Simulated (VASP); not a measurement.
A run of VASP 6.6.1:

The input INCAR:

```
SYSTEM = PaTe
PREC = Accurate
ENCUT = 520
EDIFF = 1E-7
ISMEAR = 0
SIGMA = 0.05
LREAL = .False.
LASPH = .True.
NELM = 150
ALGO = Normal
ISIF = 2
LWAVE = .False.
LCHARG = .True.
ISPIN = 2
MAGMOM = 1.94 -0.02
LORBIT = 11
LMAXMIX = 6
LDAU = .True.
LDAUTYPE = 2
LDAUL = 3 -1
LDAUU = 3 0
LDAUJ = 0 0
LDAUPRINT = 1
GGA = PE
LELF = .True.
LVHAR = .True.
ISYM = 0
NBANDS = 20
```

KPOINTS

```
regular mesh
0
Gamma
  4 4 4
  0 0 0
```

The input POSCAR:

```
PaTe
1.0
    0.0000000000      3.5853181525      3.5853181525
    3.5853181525      0.0000000000      3.5853181525
    3.5853181525      3.5853181525      0.0000000000
Pa Te
1 1
Direct
    0.0000000000      0.0000000000      0.0000000000
    0.2500000000      0.2500000000      0.2500000000
```

Potentials or basis: VASP PAW PBE potentials, release 64 (Pa, Te).

Launch:

```sh
$ cat potpaw_PBE.64/Pa/POTCAR potpaw_PBE.64/Te/POTCAR > POTCAR
$ mpirun -np 1 vasp_std > vasp.out
```

Hardware: 1 thread of Intel(R) Xeon(R) Platinum 8488C (Sapphire Rapids) (shared host).

Task: Estimate the wall time of this run.

Result: It took 4.1 min on 1 thread of Intel(R) Xeon(R) Platinum 8488C (Sapphire Rapids) (shared host), peak memory 0.36 GiB. Counts: scf iterations 23, k points 36.
